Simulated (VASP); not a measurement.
# B17N18 (a cell with a defect) in VASP: notebook, part 2 of 2

VASP 6.6.1.

## 3. Relaxation of the atoms, PBE, collinear spin (atoms taken out)

The input, INCAR:

```
SYSTEM = B17N18
ALGO     = Normal         ! electronic algorithm
EDIFF    = 1E-6           ! SCF threshold, eV
EDIFFG   = -0.03          ! ionic threshold
ENCUT    = 520            ! plane-wave cutoff, eV
GGA      = PE             ! functional
IBRION   = 2              ! ionic algorithm
ISIF     = 2              ! what is computed and relaxed
ISMEAR   = -1             ! smearing method
ISPIN    = 2              ! spin polarisation
LASPH    = .TRUE.         ! aspherical terms in the spheres
LCHARG   = .FALSE.        ! write CHGCAR
LORBIT   = 11             ! projections on sites
LREAL    = Auto         
LUSENCCL = .FALSE.      
LWAVE    = .FALSE.        ! write WAVECAR
MAGMOM   = 0 0 0 0 0 0 0 0 0 0 0 0 0 0 0 0 0 0 0 0 0 0 0 0 0 0 0.5 0.5 0 0 0 0 0.5 0 0 ! initial moments
NELECT   = 142.0        
NELM     = 150            ! most SCF steps
NSW      = 60             ! ionic steps
PREC     = Accurate       ! precision mode
SIGMA    = 0.01           ! smearing width, eV
```

The input, KPOINTS:

```
k-points
0
G
  3 3 3
  0 0 0
```

The input, POSCAR:

```
B17N18
1.0
    7.4947200000      0.0000000000      0.0000000000
   -3.7473600000      6.4906179144      0.0000000000
    0.0000000000      0.0000000000      6.6357000000
B N
17 18
Direct
    0.1111111111      0.5555555556      0.2500000000
    0.1111111111      0.8888888889      0.2500000000
    0.4444444444      0.2222222222      0.2500000000
    0.4444444444      0.5555555556      0.2500000000
    0.4444444444      0.8888888889      0.2500000000
    0.7777777778      0.2222222222      0.2500000000
    0.7777777778      0.5555555556      0.2500000000
    0.7777777778      0.8888888889      0.2500000000
    0.2222222222      0.1111111111      0.7500000000
    0.2222222222      0.4444444444      0.7500000000
    0.2222222222      0.7777777778      0.7500000000
    0.5555555556      0.1111111111      0.7500000000
    0.5555555556      0.4444444444      0.7500000000
    0.5555555556      0.7777777778      0.7500000000
    0.8888888889      0.1111111111      0.7500000000
    0.8888888889      0.4444444444      0.7500000000
    0.8888888889      0.7777777778      0.7500000000
    0.1111111111      0.2222222222      0.7500000000
    0.1111111111      0.5555555556      0.7500000000
    0.1111111111      0.8888888889      0.7500000000
    0.4444444444      0.2222222222      0.7500000000
    0.4444444444      0.5555555556      0.7500000000
    0.4444444444      0.8888888889      0.7500000000
    0.7777777778      0.2222222222      0.7500000000
    0.7777777778      0.5555555556      0.7500000000
    0.7777777778      0.8888888889      0.7500000000
    0.2222222222      0.1111111111      0.2500000000
    0.2222222222      0.4444444444      0.2500000000
    0.2222222222      0.7777777778      0.2500000000
    0.5555555556      0.1111111111      0.2500000000
    0.5555555556      0.4444444444      0.2500000000
    0.5555555556      0.7777777778      0.2500000000
    0.8888888889      0.1111111111      0.2500000000
    0.8888888889      0.4444444444      0.2500000000
    0.8888888889      0.7777777778      0.2500000000
```

Potentials or basis: VASP PAW PBE potentials, release 64 (B, N).

Command:

```console
> cat potpaw_PBE.64/B/POTCAR potpaw_PBE.64/N/POTCAR > POTCAR
> mpirun -np 1 vasp_std > vasp.out
```

OUTCAR:

```text
SYSTEM = B17N18
   EDIFF = 1E-6
   EDIFFG = -0.03
   ENCUT = 520
   GGA = PE
   IBRION = 2
   ISIF = 2
   ISMEAR = -1
   ISPIN = 2
   LASPH = .TRUE.
   LORBIT = 11
   LREAL = Auto
   NELECT = 142.0
   NELM = 150
   NSW = 60
   PREC = Accurate

 ion  position               nearest neighbor table
   1  0.111  0.556  0.250-  34 1.44  29 1.44  28 1.44
   2  0.111  0.889  0.250-  29 1.44  35 1.44  27 1.44
   3  0.444  0.222  0.250-  27 1.44  31 1.44  30 1.44
   4  0.444  0.556  0.250-  28 1.44  32 1.44  31 1.44
   5  0.444  0.889  0.250-  29 1.44  30 1.44  32 1.44
   6  0.778  0.222  0.250-  30 1.44  33 1.44  34 1.44
[... 18 lines left out ...]
  25  0.778  0.556  0.750-  13 1.44  17 1.44  16 1.44
  26  0.778  0.889  0.750-  14 1.44  17 1.44  15 1.44
  27  0.222  0.111  0.250-   3 1.44   2 1.44
  28  0.222  0.444  0.250-   4 1.44   1 1.44
  29  0.222  0.778  0.250-   5 1.44   2 1.44   1 1.44
  30  0.556  0.111  0.250-   6 1.44   5 1.44   3 1.44
  31  0.556  0.444  0.250-   7 1.44   3 1.44   4 1.44
  32  0.556  0.778  0.250-   8 1.44   4 1.44   5 1.44
  33  0.889  0.111  0.250-   6 1.44   8 1.44
  34  0.889  0.444  0.250-   1 1.44   6 1.44   7 1.44
  35  0.889  0.778  0.250-   2 1.44   8 1.44   7 1.44

  LATTYP: Found a hexagonal cell.
 ALAT       =     7.4947200000
 C/A-ratio  =     0.8853833099
[... 614 lines left out ...]
      1     -16.1016      1.00000
      2     -15.2000      1.00000
      3     -14.1762      1.00000
      4     -14.1488      1.00000
      5     -14.1488      1.00000
      6     -14.1288      1.00000
[... 505 lines left out ...]
     82       8.8392      0.00000
     83       9.2191      0.00000
 Fermi energy:         3.0349074138

 spin component 2

 k-point     1 :       0.0000    0.0000    0.0000
  band No.  band energies     occupation
      1     -16.0993      1.00000
      2     -15.0849      1.00000
      3     -14.1748      1.00000
      4     -14.1477      1.00000
      5     -14.1477      1.00000
      6     -14.1273      1.00000
[... 505 lines left out ...]
     82       8.8375      0.00000
     83       9.2945      0.00000
 [bands above 83 left out]

------------------------ aborting loop because EDIFF is reached ----------------------------------------

  FORCE on cell =-STRESS in cart. coord.  units (eV):
  Direction    XX          YY          ZZ          XY          YZ          ZX
  --------------------------------------------------------------------------------------
  -------------------------------------------------------------------------------------
  Total       21.0768041     21.0768041     12.6320385      0.0000000      0.0000000      0.0000000
  in kB      104.6133575    104.6133575     62.6983085      0.0000000      0.0000000      0.0000000
  external PRESSURE =      90.6416745 kB  Pullay stress =       0.0000000 kB
[... 50 lines left out ...]
  FREE ENERGIE OF THE ION-ELECTRON SYSTEM (eV)
  ---------------------------------------------------
  free  energy   TOTEN  =      -297.3475333026 eV

  energy  without entropy=     -297.3475333025  energy(sigma->0) =     -297.34753330

 reached required accuracy - stopping structural energy minimisation

 total charge

# of ion       s       p       d       tot
------------------------------------------
    1        0.755   1.470   0.000   2.226
    2        0.755   1.470   0.000   2.226
    3        0.755   1.470   0.000   2.226
    4        0.755   1.470   0.000   2.226
    5        0.750   1.456   0.000   2.206
    6        0.755   1.470   0.000   2.226
[... 27 lines left out ...]
   34        1.230   2.813   0.000   4.043
   35        1.230   2.813   0.000   4.043
--------------------------------------------------
tot         34.945  74.634   0.000 109.579

 magnetization (x)

# of ion       s       p       d       tot
------------------------------------------
    1        0.002   0.005   0.000   0.007
    2        0.002   0.005   0.000   0.007
    3        0.002   0.005   0.000   0.007
    4        0.002   0.005   0.000   0.007
    5       -0.001  -0.006   0.000  -0.007
    6        0.002   0.005   0.000   0.007
[... 27 lines left out ...]
   34        0.001   0.012   0.000   0.013
   35        0.001   0.012   0.000   0.013
--------------------------------------------------
tot          0.153   1.427   0.000   1.580
```

OSZICAR:

```text
N       E                     dE             d eps       ncg     rms          rms(c)
DAV:   1     0.760167396829E+03    0.76017E+03   -0.73490E+04  2176   0.147E+03
DAV:   2    -0.258488096929E+03   -0.10187E+04   -0.97179E+03  2754   0.339E+02
DAV:   3    -0.326393706455E+03   -0.67906E+02   -0.67247E+02  2504   0.920E+01
[... 93 lines left out ...]
DAV:   1    -0.297347158757E+03   -0.18027E-02   -0.37161E-01  2196   0.201E+00    0.148E-01
DAV:   2    -0.297347623853E+03   -0.46510E-03   -0.68027E-03  2484   0.286E-01    0.896E-02
DAV:   3    -0.297347556989E+03    0.66864E-04   -0.26528E-04  2494   0.747E-02    0.524E-02
DAV:   4    -0.297347532522E+03    0.24467E-04   -0.16573E-04  2480   0.471E-02    0.284E-02
DAV:   5    -0.297347533802E+03   -0.12805E-05   -0.20901E-05  2512   0.193E-02    0.142E-02
DAV:   6    -0.297347533303E+03    0.49983E-06   -0.51888E-06  2440   0.805E-03
  10 F= -.29734753E+03 E0= -.29734753E+03  d E =-.260160E-02  mag=     2.0000
```

CONTCAR:

```text
B17N18
    1.000000000000000
     7.4947200000000000    0.0000000000000000    0.0000000000000000
    -3.7473600000000000    6.4906179143999996    0.0000000000000000
     0.0000000000000000    0.0000000000000000    6.6356999999999999
  B               N
    17    18
Direct
     0.1103665271628316    0.5527783449492012    0.2500000000000000
     0.1103665271628317    0.8909215156136294    0.2500000000000000
     0.4424118176863677    0.2229668061371725    0.2500000000000000
     0.4424118176863677    0.5527783449492012    0.2500000000000000
     0.4444444443999984    0.8888888888999986    0.2500000000000000
     0.7805549884507977    0.2229668061371725    0.2500000000000000
[... 27 lines left out ...]
     0.8882259566434730    0.4451073766565239    0.2500000000000000
     0.8882259566434730    0.7764519132869462    0.2500000000000000

  0.00000000E+00  0.00000000E+00  0.00000000E+00
  0.00000000E+00  0.00000000E+00  0.00000000E+00
  0.00000000E+00  0.00000000E+00  0.00000000E+00
  0.00000000E+00  0.00000000E+00  0.00000000E+00
  0.00000000E+00  0.00000000E+00  0.00000000E+00
  0.00000000E+00  0.00000000E+00  0.00000000E+00
[... 27 lines left out ...]
  0.00000000E+00  0.00000000E+00  0.00000000E+00
  0.00000000E+00  0.00000000E+00  0.00000000E+00
```

Wall time 26 min (1 × NVIDIA H100 80GB with 1 thread of AMD EPYC 7R13 (Zen 3), shared host); peak memory 1.5 GiB.

What came out:

```
Free energy                                           : -297.3475 eV
Energy gained by relaxing                             : 8.9 meV/atom
Ionic steps                                           : 10
Largest force after relaxing                          : 0.029 eV/Å
Net moment                                            : 2.00 μB per cell
Site moments                                          : B +0.01, -0.01, -0.00, +0.00 (each value once); N -0.00, +0.45, +0.06, +0.01 (each value once) μB
Valence electrons inside the program's atomic spheres : B 2.23, 2.21, 2.18, 2.19 (each value once); N 4.04, 3.87, 4.01 (each value once)
```

Forces on the atoms (eV/Å):
```
B    0.024  0.007  0.000
B    0.018  0.018  0.000
B   -0.006 -0.025  0.000
B   -0.024  0.007  0.000
B    0.000  0.000  0.000
B    0.006 -0.025  0.000
B    0.000  0.000  0.000
B   -0.018  0.018  0.000
B   -0.004  0.002  0.000
B    0.000 -0.005  0.000
B    0.003  0.002  0.000
B    0.000 -0.004  0.000
B    0.000  0.000  0.000
B   -0.003  0.002  0.000
B    0.004  0.002  0.000
B    0.000  0.000  0.000
B    0.000  0.000  0.000
N    0.000  0.000  0.000
N   -0.008  0.005  0.000
N    0.001 -0.009  0.000
N    0.008  0.004  0.000
N    0.008  0.005  0.000
N    0.000  0.000  0.000
N   -0.008  0.004  0.000
N    0.000  0.000  0.000
N   -0.001 -0.009  0.000
N    0.011 -0.006  0.000
N    0.000  0.013  0.000
N    0.014  0.008  0.000
N    0.000 -0.017  0.000
N   -0.025 -0.015  0.000
N   -0.014  0.008  0.000
N   -0.011 -0.006  0.000
N    0.025 -0.015  0.000
N    0.000  0.029  0.000
```

Step by step:
```csv
step,energy change (eV),largest force (eV/Å),pressure (GPa)
1,0.0000,2.0756,7.65
2,1.1733,4.9968,11.53
3,-0.2708,0.5857,8.35
4,-0.2709,0.5551,8.36
5,-0.2889,0.5727,8.99
6,-0.2991,0.2364,8.74
7,-0.3056,0.3234,9.11
8,-0.3084,0.2269,8.97
9,-0.3088,0.1816,9.15
10,-0.3110,0.0290,9.06
```

Final structure:
```
CELL_PARAMETERS angstrom
7.49472 0.00000 0.00000
-3.74736 6.49062 0.00000
0.00000 0.00000 6.63570
ATOMIC_POSITIONS crystal
B 0.11037 0.55278 0.25000
B 0.11037 0.89092 0.25000
B 0.44241 0.22297 0.25000
B 0.44241 0.55278 0.25000
B 0.44444 0.88889 0.25000
B 0.78055 0.22297 0.25000
B 0.77778 0.55556 0.25000
B 0.78055 0.89092 0.25000
B 0.22190 0.11143 0.75000
B 0.22190 0.44381 0.75000
B 0.22206 0.77770 0.75000
B 0.55564 0.11127 0.75000
B 0.55534 0.44433 0.75000
B 0.55564 0.77770 0.75000
B 0.88952 0.11143 0.75000
B 0.88900 0.44433 0.75000
B 0.88900 0.77800 0.75000
N 0.11111 0.22222 0.75000
N 0.11107 0.55555 0.75000
N 0.11107 0.88886 0.75000
N 0.44447 0.22226 0.75000
N 0.44447 0.55555 0.75000
N 0.44444 0.88889 0.75000
N 0.77779 0.22226 0.75000
N 0.77778 0.55556 0.75000
N 0.77779 0.88886 0.75000
N 0.22703 0.10630 0.25000
N 0.22703 0.45407 0.25000
N 0.22229 0.77781 0.25000
N 0.55552 0.11105 0.25000
N 0.55688 0.44511 0.25000
N 0.55552 0.77781 0.25000
N 0.87927 0.10630 0.25000
N 0.88823 0.44511 0.25000
N 0.88823 0.77645 0.25000
```

Levels at points of the mesh, in eV from the Fermi level:
Spin up:
| k point | band 69 | band 70 | band 71 | band 72 | band 73 | band 74 | band 75 | band 76 |
| --- | --- | --- | --- | --- | --- | --- | --- | --- |
| (0.00, 0.00, 0.00) | -0.65 | -0.65 | -0.24 | -0.24 | 3.53 | 3.53 | 4.16 | 4.27 |
Spin down:
| k point | band 67 | band 68 | band 69 | band 70 | band 71 | band 72 | band 73 | band 74 |
| --- | --- | --- | --- | --- | --- | --- | --- | --- |
| (0.00, 0.00, 0.00) | -1.46 | -1.12 | -0.47 | -0.47 | 1.39 | 1.39 | 3.54 | 3.54 |

Caveat: the cell carries a net charge on a neutralising background, which shifts energy and pressure; the cell differs from its parent crystal (atoms taken out); the cell is charged against a uniform background, so pressure and absolute levels hang on convention.
